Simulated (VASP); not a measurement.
# TiSn3O8 (Cmmm) in VASP: further runs, part 2 of 2

VASP 6.6.1. Earlier steps stand in the parts before.

**3. Single point, PBE**

INCAR

```
ALGO = Normal ; EDIFF = 1E-7
ENCUT = 520 ; GGA = PE
ISIF = 2 ; ISMEAR = 0
LASPH = T ; LCHARG = F
LREAL = F ; LWAVE = F
NBANDS = 63 ; NELM = 100
PREC = Accurate ; SIGMA = 0.02
```

KPOINTS

```
k-points
0
Gamma
  6 6 4
```

POSCAR

```
TiSn3O8
1.0
    3.3756099922     -3.3811450153      0.0000000000
    3.3756099922      3.3811450153      0.0000000000
    0.0000000000      0.0000000000      6.3606843753
Ti Sn O
1 3 8
Direct
    0.5000000000      0.5000000000      0.0000000000
    0.5000000000      0.5000000000      0.5000000000
    0.0000000000      0.0000000000      0.7546795806
    0.0000000000      0.0000000000      0.2453204194
    0.2030526907      0.2030526907      0.0000000000
    0.1937833285      0.1937833285      0.5000000000
    0.7969473093      0.7969473093      0.0000000000
    0.8062166715      0.8062166715      0.5000000000
    0.6896270284      0.3103729716      0.7616384517
    0.6896270284      0.3103729716      0.2383615483
    0.3103729716      0.6896270284      0.7616384517
    0.3103729716      0.6896270284      0.2383615483
```

Potentials or basis: VASP PAW PBE potentials, release 64 (Ti_sv, Sn_d, O).

Started as:

```bash
cat potpaw_PBE.64/Ti_sv/POTCAR potpaw_PBE.64/Sn_d/POTCAR potpaw_PBE.64/O/POTCAR > POTCAR
mpirun -np 1 vasp_std > vasp.out
```

OUTCAR:

```text
EDIFF = 1E-7
   ENCUT = 520
   GGA = PE
   ISIF = 2
   ISMEAR = 0
   LASPH = T
   LREAL = F
   NELM = 100
   PREC = Accurate

 ion  position               nearest neighbor table
   1  0.500  0.500  0.000-   9 1.99  10 1.99  11 1.99  12 1.99   5 2.00   7 2.00   2 3.18   2 3.18

   2  0.500  0.500  0.500-   6 2.07   8 2.07   9 2.10  10 2.10  11 2.10  12 2.10   1 3.18   1 3.18
                             4 3.74   3 3.74   3 3.74   4 3.74   3 3.75   4 3.75   3 3.75   4 3.75
   3  0.000  0.000  0.755-   5 2.08   7 2.08   6 2.08   8 2.08   9 2.10  11 2.10   4 3.12   4 3.24
                             2 3.74   2 3.74   2 3.75   2 3.75
   4  0.000  0.000  0.245-   5 2.08   7 2.08   6 2.08   8 2.08  10 2.10  12 2.10   3 3.12   3 3.24
                             2 3.74   2 3.74   2 3.75   2 3.75
   5  0.203  0.203  0.000-   1 2.00   3 2.08   4 2.08
   6  0.194  0.194  0.500-   2 2.07   3 2.08   4 2.08
   7  0.797  0.797  0.000-   1 2.00   3 2.08   4 2.08
   8  0.806  0.806  0.500-   2 2.07   3 2.08   4 2.08
   9  0.690  0.310  0.762-   1 1.99   3 2.10   2 2.10
  10  0.690  0.310  0.238-   1 1.99   4 2.10   2 2.10
  11  0.310  0.690  0.762-   1 1.99   3 2.10   2 2.10
  12  0.310  0.690  0.238-   1 1.99   4 2.10   2 2.10

  LATTYP: Found a base centered orthorhombic cell.
 ALAT       =     6.7512199844
 B/A-ratio  =     1.0016397105
 C/A-ratio  =     0.9421533278

  Lattice vectors:

 A1 = (   3.3756099922,  -3.3811450153,   0.0000000000)
 A2 = (   3.3756099922,   3.3811450153,   0.0000000000)
 A3 = (   0.0000000000,   0.0000000000,   6.3606843753)

Analysis of symmetry for initial positions (statically):
=====================================================================
 Subroutine PRICEL returns:
 Original cell was already a primitive cell.

 Routine SETGRP: Setting up the symmetry group for a
 base centered orthorhombic supercell.

[... 161 lines left out ...]
  Thomas-Fermi vector in A             =   2.572368
   LORBIT       =      0    0 simple, 1 ext, 2 COOP (PROOUT), +10 PAW based schemes
   GGA     = PE    functional components
   LHFCALC =     F    Hartree Fock is set to
   AEXX    =    0.0000 exact exchange contribution
   IVDW    =     0    specifies the selected vdW correction
   LEPSILON=     F    determine dielectric tensor
   LRPA    =     F    only Hartree local field effects (RPA)
 non-spin polarized calculation
 Gauss-broadening in eV      SIGMA  =   0.02
  energy-cutoff  :      520.00
  volume of cell :      145.19
 maximum number of plane-waves:      3976
   NGX = 17   NGY = 17   NGZ = 23

 number of electron     102.0000006 magnetization

 Free energy of the ion-electron system (eV)
  ---------------------------------------------------
  ext. energy  EPLUGINS =         0.00000000
  ---------------------------------------------------
  free energy    TOTEN  =       -82.53866600 eV

  energy without entropy =      -82.53866600  energy(sigma->0) =      -82.53866600

 E-fermi :   5.5654     XC(G=0): -11.0461

 val. band max:        5.3929801729   @ k =   0.0000   0.0000   0.0000
 cond. band min:       7.1274348355   @ k =   0.5000   0.5000   0.0000
 fundamental gap:      1.7344546627
 Fermi energy:         5.5654258455

 k-point     1 :       0.0000    0.0000    0.0000
  band No.  band energies     occupation
      1     -51.6239      2.00000
      2     -27.9039      2.00000
      3     -27.8538      2.00000
      4     -27.7514      2.00000
      5     -15.6560      2.00000
      6     -15.5666      2.00000
[... 1573 lines left out ...]
     62      14.1680      0.00000
     63      14.3436      0.00000

 [... further k-points ...]
[... 5 lines left out ...]
  --------------------------------------------------------------------------------------
  -------------------------------------------------------------------------------------
  Total        0.4582733      0.4781401      0.7309895      0.0000000      0.0000000      0.0000000
  in kB        5.0569101      5.2761340      8.0662527      0.0000000      0.0000000      0.0000000
  external PRESSURE =       6.1330989 kB  Pullay stress =       0.0000000 kB

 VOLUME and BASIS-vectors are now :
 -----------------------------------------------------------------------------
  energy-cutoff  :      520.00
  volume of cell :      145.19
      direct lattice vectors                 reciprocal lattice vectors
     3.375609992 -3.381145015  0.000000000     0.148121377 -0.147878898  0.000000000
     3.375609992  3.381145015  0.000000000     0.148121377  0.147878898  0.000000000
     0.000000000  0.000000000  6.360684375     0.000000000  0.000000000  0.157215787

 POSITION                                       TOTAL-FORCE (eV/Angst)
 -----------------------------------------------------------------------------------
      3.37561      0.00000      0.00000        -0.000000     -0.000000      0.000000
      3.37561      0.00000      3.18034        -0.000000      0.000000      0.000000
      0.00000      0.00000      4.80028        -0.000000      0.000000      0.002071
      0.00000      0.00000      1.56041        -0.000000      0.000000     -0.002071
      1.37085      0.00000      0.00000         0.033880      0.000000     -0.000000
      1.30827      0.00000      3.18034         0.009757      0.000000      0.000000
      5.38037      0.00000      0.00000        -0.033880      0.000000      0.000000
      5.44295      0.00000      3.18034        -0.009757      0.000000      0.000000
      3.37561     -1.28231      4.84454        -0.000000     -0.015479     -0.001012
      3.37561     -1.28231      1.51614        -0.000000     -0.015479      0.001012
      3.37561      1.28231      4.84454        -0.000000      0.015479     -0.001012
      3.37561      1.28231      1.51614        -0.000000      0.015479      0.001012
 -----------------------------------------------------------------------------------
    total drift:                                0.000000      0.000000      0.000000

  FREE ENERGIE OF THE ION-ELECTRON SYSTEM (eV)
  ---------------------------------------------------
  free  energy   TOTEN  =       -82.5386660007 eV

  energy  without entropy=      -82.5386660007  energy(sigma->0) =      -82.53866600
```

stdout:

```text
POSCAR found type information on POSCAR TiSnO
 POSCAR found :  3 types and      12 ions
 scaLAPACK will be used
 LDA part: xc-table for (Slater+PW92), standard interpolation
 POSCAR, INCAR and KPOINTS ok, starting setup
 FFT: planning ... GRIDC
 FFT: planning ... GRID_SOFT
 FFT: planning ... GRID
 WAVECAR not read
 entering main loop
```

It took 6.2 min on 1 thread of Oxide Virtual Turin-like, shared host; peak memory 0.38 GiB.

What came out:

```yaml
Free_energy: -82.5387 eV
Pressure: 0.6 GPa
Largest_force: 0.034 eV/Å
Band_gap_on_the_k_mesh: 1.73 eV (least direct gap 1.85 eV)
```

Forces in eV/Å, atoms in the order of the input:
```
Ti   0.000  0.000  0.000
Sn   0.000  0.000  0.000
Sn   0.000  0.000  0.002
Sn   0.000  0.000 -0.002
O    0.034  0.000  0.000
O    0.010  0.000  0.000
O   -0.034  0.000  0.000
O   -0.010  0.000  0.000
O    0.000 -0.015 -0.001
O    0.000 -0.015  0.001
O    0.000  0.015 -0.001
O    0.000  0.015  0.001
```

Caveat: spin-orbit coupling is left out, which moves the levels of the heavy elements. A k mesh can miss the band edges.

**4. Single point, PBEsol**

INCAR

```
PREC = Accurate
ENCUT = 520
EDIFF = 1E-6
ISMEAR = 0
SIGMA = 0.02
LREAL = F
LASPH = T
NELM = 100
ALGO = Normal
ISIF = 2
LWAVE = F
LCHARG = F
GGA = PS
NBANDS = 63
```

KPOINTS

```
regular mesh
0
Gamma
  6 6 4
```

POSCAR is that of step 3.

Started as:

```bash
cat potpaw_PBE.64/Ti_sv/POTCAR potpaw_PBE.64/Sn_d/POTCAR potpaw_PBE.64/O/POTCAR > POTCAR
mpirun -np 1 vasp_std > vasp.out
```

Run time: 7.5 min. Hardware: 1 thread of Oxide Virtual Turin-like, shared host; peak memory 0.38 GiB.

It converged, with:

- Free energy: -87.2102 eV
- Pressure: -5.4 GPa
- Largest force: 0.059 eV/Å
- Band gap on the k mesh: 1.66 eV (least direct gap 1.76 eV)

Forces in eV/Å, atoms in the order of the input:
```
Ti   0.000  0.000  0.000
Sn   0.000  0.000  0.000
Sn   0.000  0.000  0.011
Sn   0.000  0.000 -0.011
O   -0.022  0.000  0.000
O   -0.039  0.000  0.000
O    0.022  0.000  0.000
O    0.039  0.000  0.000
O    0.000  0.056  0.016
O    0.000  0.056 -0.016
O    0.000 -0.056  0.016
O    0.000 -0.056 -0.016
```

Stress tensor (GPa, compression positive):
```
-5.28  0.00  0.00
 0.00 -5.14  0.00
 0.00  0.00 -5.86
```

Levels at points of the mesh, in eV from the valence-band top:
```
           k point  band 48  band 49  band 50  band 51  band 52  band 53  band 54  band 55
(0.00, 0.00, 0.00)    -1.24    -0.70    -0.67     0.00     1.76     2.10     3.06     3.18
(0.50, 0.00, 0.00)    -1.03    -0.79    -0.64    -0.60     2.20     2.83     2.87     4.12
(0.50, 0.50, 0.00)    -0.97    -0.85    -0.79    -0.78     1.66     2.86     3.09     3.13
(0.00, 0.00, 0.50)    -0.67    -0.65    -0.64    -0.36     2.36     3.03     3.12     3.37
(0.50, 0.00, 0.50)    -1.12    -0.82    -0.71    -0.70     2.55     2.63     2.94     4.19
(0.50, 0.50, 0.50)    -0.84    -0.82    -0.77    -0.76     2.55     2.67     3.11     3.53
```

Caveat: the cell stands under tension; the PAW data sets were made with another functional, which shifts forces and pressure a little; spin-orbit coupling is left out, which moves the levels of the heavy elements. A k mesh can miss the band edges.

**5. Overview**

```tsv
level	spin	cell	k mesh	smearing	gap on the mesh (eV)	pressure (GPa)	largest force (eV/Å)
PBE	collinear	a = 4.778, b = 4.778, c = 6.361 Å, angles 90.0, 90.0, 90.1°, 12 atoms, atomic positions A	4 × 4 × 4	gaussian 0.1 eV	1.73	0.6	0.04
PBE	off	a = 4.778, b = 4.778, c = 6.361 Å, angles 90.0, 90.0, 90.1°, 12 atoms, atomic positions B	6 × 6 × 4	gaussian 0.02 eV	1.73	0.6	0.03
PBEsol	off	a = 4.778, b = 4.778, c = 6.361 Å, angles 90.0, 90.0, 90.1°, 12 atoms, atomic positions B	6 × 6 × 4	gaussian 0.02 eV	1.66	-5.4	0.06
```

Alike in all rows: task single point; potentials or basis VASP PAW PBE potentials, release 64 (Ti_sv, Sn_d, O); cutoff (eV) 520.

The pressure there spans -5.4 GPa (PBEsol) to 0.6 GPa (PBE); a positive pressure means that this level wants a larger cell, a negative one a smaller.

Caveats: spin-orbit coupling is left out, which moves the levels of the heavy elements; the cell stands under tension (at least some runs); the PAW data sets were made with another functional, which shifts forces and pressure a little (at least some runs).

Absolute energies hang on the potentials; compare differences alone.
